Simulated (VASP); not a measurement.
# V2O5 (cubic X2O5 type) (Pn-3m) in VASP: a series of runs, part 2 of 2

VASP 6.6.1. Earlier steps stand in the parts before.

## Step 5: Single point, PBE

INCAR

```
  PREC = Accurate
  ENCUT = 520
  EDIFF = 1E-6
  ISMEAR = -1
  SIGMA = 0.06122561905347299
  LREAL = F
  LASPH = T
  NELM = 80
  ALGO = Normal
  ISIF = 2
  LWAVE = F
  LCHARG = T
  GGA = PE
  LELF = T
  LVHAR = T
  NBANDS = 69
```

KPOINTS

```
Automatic mesh
0
Gamma
  11 11 11
```

POSCAR

```
V2O5
1.0
    4.8307424581      0.0000000000      0.0000000000
    0.0000000000      4.8307424581      0.0000000000
    0.0000000000      0.0000000000      4.8307424581
V O
4 10
Direct
    0.0000000000      0.0000000000      0.0000000000
    0.5000000000      0.5000000000      0.0000000000
    0.5000000000      0.0000000000      0.5000000000
    0.0000000000      0.5000000000      0.5000000000
    0.5000000000      0.0000000000      0.0000000000
    0.0000000000      0.5000000000      0.0000000000
    0.0000000000      0.0000000000      0.5000000000
    0.5000000000      0.5000000000      0.5000000000
    0.7500000000      0.7500000000      0.2500000000
    0.7500000000      0.2500000000      0.7500000000
    0.2500000000      0.7500000000      0.7500000000
    0.7500000000      0.2500000000      0.2500000000
    0.2500000000      0.7500000000      0.2500000000
    0.2500000000      0.2500000000      0.7500000000
```

Potentials or basis: VASP PAW PBE potentials, release 64 (V_sv, O).

The run is started by

```bash
$ cat potpaw_PBE.64/V_sv/POTCAR potpaw_PBE.64/O/POTCAR > POTCAR
$ mpirun -np 1 vasp_std > vasp.out
```

OUTCAR:

```text
PREC = Accurate
   ENCUT = 520
   EDIFF = 1E-6
   ISMEAR = -1
   LREAL = F
   LASPH = T
   NELM = 80
   ISIF = 2
   GGA = PE

 ion  position               nearest neighbor table
   1  0.000  0.000  0.000-   9 2.09  10 2.09  11 2.09  12 2.09  13 2.09  14 2.09   5 2.42   6 2.42
                             7 2.42   7 2.42   6 2.42   5 2.42
   2  0.500  0.500  0.000-   9 2.09  10 2.09  11 2.09  12 2.09  13 2.09  14 2.09   5 2.42   6 2.42
                             8 2.42   8 2.42   5 2.42   6 2.42
[... 1951 lines left out ...]
  energy-cutoff  :      520.00
  volume of cell :      112.73
      direct lattice vectors                 reciprocal lattice vectors
     4.830742458  0.000000000  0.000000000     0.207007517  0.000000000  0.000000000
     0.000000000  4.830742458  0.000000000     0.000000000  0.207007517  0.000000000
     0.000000000  0.000000000  4.830742458     0.000000000  0.000000000  0.207007517

 POSITION                                       TOTAL-FORCE (eV/Angst)
 -----------------------------------------------------------------------------------
      0.00000      0.00000      0.00000         0.000000      0.000000     -0.000000
      2.41537      2.41537      0.00000         0.000000      0.000000     -0.000000
      2.41537      0.00000      2.41537         0.000000      0.000000     -0.000000
      0.00000      2.41537      2.41537         0.000000      0.000000     -0.000000
      2.41537      0.00000      0.00000         0.000000      0.000000     -0.000000
      0.00000      2.41537      0.00000         0.000000      0.000000     -0.000000
      0.00000      0.00000      2.41537         0.000000      0.000000     -0.000000
      2.41537      2.41537      2.41537         0.000000      0.000000     -0.000000
      3.62306      3.62306      1.20769        -0.000000     -0.000000     -0.000000
      3.62306      1.20769      3.62306        -0.000000      0.000000      0.000000
      1.20769      3.62306      3.62306         0.000000     -0.000000      0.000000
      3.62306      1.20769      1.20769         0.000000      0.000000     -0.000000
      1.20769      3.62306      1.20769        -0.000000      0.000000     -0.000000
      1.20769      1.20769      3.62306        -0.000000     -0.000000      0.000000
 -----------------------------------------------------------------------------------
    total drift:                                0.000000      0.000000      0.000000

  FREE ENERGIE OF THE ION-ELECTRON SYSTEM (eV)
  ---------------------------------------------------
  free  energy   TOTEN  =       -91.9355956519 eV

  energy  without entropy=      -91.8172813508  energy(sigma->0) =      -91.87643850
```

OSZICAR:

```text
N       E                     dE             d eps       ncg     rms          rms(c)
DAV:   1     0.157474326166E+04    0.15747E+04   -0.62692E+04  7760   0.183E+03
DAV:   2     0.851897291453E+02   -0.14896E+04   -0.14054E+04  8003   0.567E+02
DAV:   3    -0.139755082235E+03   -0.22494E+03   -0.21395E+03  9443   0.187E+02
DAV:   4    -0.149121407912E+03   -0.93663E+01   -0.91957E+01  9104   0.416E+01
DAV:   5    -0.149324587616E+03   -0.20318E+00   -0.20237E+00  9273   0.574E+00    0.586E+01
DAV:   6    -0.213326018984E+03   -0.64001E+02   -0.85919E+02 10394   0.108E+02    0.125E+02
DAV:   7    -0.967482292553E+02    0.11658E+03   -0.64806E+02 11667   0.136E+02    0.245E+01
DAV:   8    -0.932003539280E+02    0.35479E+01   -0.62107E+01 10152   0.301E+01    0.121E+01
DAV:   9    -0.920447337967E+02    0.11556E+01   -0.11915E+01 10151   0.121E+01    0.483E+00
DAV:  10    -0.922772404266E+02   -0.23251E+00   -0.20296E+00 10140   0.565E+00    0.698E+00
DAV:  11    -0.924826142240E+02   -0.20537E+00   -0.44739E+00 10667   0.879E+00    0.102E+01
DAV:  12    -0.921145849459E+02    0.36803E+00   -0.43251E+00 10924   0.795E+00    0.515E+00
DAV:  13    -0.919640169563E+02    0.15057E+00   -0.26369E-01 10362   0.217E+00    0.217E+00
DAV:  14    -0.919361668302E+02    0.27850E-01   -0.11008E-01 10363   0.112E+00    0.315E-01
DAV:  15    -0.919359823788E+02    0.18445E-03   -0.56605E-03  9831   0.364E-01    0.265E-01
DAV:  16    -0.919355944929E+02    0.38789E-03   -0.15569E-03 10340   0.183E-01    0.196E-02
DAV:  17    -0.919355960551E+02   -0.15622E-05   -0.46054E-05  9226   0.334E-02    0.162E-02
DAV:  18    -0.919355956519E+02    0.40320E-06   -0.78346E-06  8218   0.131E-02
   1 F= -.91935596E+02 E0= -.91876439E+02  d E =-.118314E+00
```

Wall time 12 min (1 thread of Intel Xeon 8259CL, shared host); peak memory 0.41 GiB.

Results:

```yaml
Free_energy: -91.9356 eV
Pressure: 17.0 GPa
Band_gap_on_the_k_mesh: zero (bands 56 and 57 overlap by 0.67 eV)
```

Caveat: the cell stands under pressure; the run has no spin polarisation; semilocal functionals often make such compounds metallic where correlation or magnetic order opens a gap, which also shifts bond lengths. With open d or f shells a metallic result of PBE can be an artefact of self-interaction; +U or a hybrid may open a gap.

## Step 6: Summary

| cell | k mesh | gap on the mesh (eV) | pressure (GPa) |
| --- | --- | --- | --- |
| a = 4.831 Å, 14 atoms | 8 × 8 × 8 | none | 16.9 |
| a = 4.931 Å, 14 atoms | 11 × 11 × 11 | none | 0.5 |
| a = 4.831 Å, 14 atoms | 11 × 11 × 11 | none | 17.0 |

Alike in all rows: task single point; level PBE; potentials or basis VASP PAW PBE potentials, release 64 (V_sv, O); no spin polarisation; cutoff (eV) 520; smearing fermi-dirac 0.0612256 eV.

Caveats: the run has no spin polarisation; semilocal functionals often make such compounds metallic where correlation or magnetic order opens a gap, which also shifts bond lengths; the cell stands under pressure (at least some runs).

Absolute energies hang on the potentials; compare differences alone.
